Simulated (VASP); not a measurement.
Pt, 1 atom in the cell. The structure is cubic, space group Fm-3m (No. 225). Conventional cell: a = 4.207 Å, b = 4.207 Å, c = 4.207 Å, α = 90.00°, β = 90.00°, γ = 90.00°. Within 3.9 Å of Pt (site symmetry m-3m) lie 12 Pt at 2.97 Å. 

- Program: VASP 6.6.1
- Task: single point
- Functional: BLYP
- Potentials or basis: VASP PAW PBE potentials, release 64 (Pt)
- Cutoff: 520 eV
- k mesh: 22 × 22 × 22
- Occupations: fermi-dirac, width 0.05 eV
- Spin: collinear spin
- Starting moments: [1.0] μB
- Dipole correction: no
- Further INCAR settings: ALGO = Normal; EDIFF = 1e-06; NBANDS = 15

Potentials or basis: VASP PAW PBE potentials, release 64 (Pt).

Run with:

```console
$ cat potpaw_PBE.64/Pt/POTCAR > POTCAR
$ mpirun -np 1 vasp_std > vasp.out
```

Hardware: 1 thread of Intel(R) Xeon(R) 6975P-C (Granite Rapids), with other jobs on the host.

Task: How long does it take, and how much memory?

Result: Wall time 70 s on 1 thread of Intel(R) Xeon(R) 6975P-C (Granite Rapids), with other jobs on the host, peak memory 0.26 GiB. Counts: scf iterations 16, k points 328.
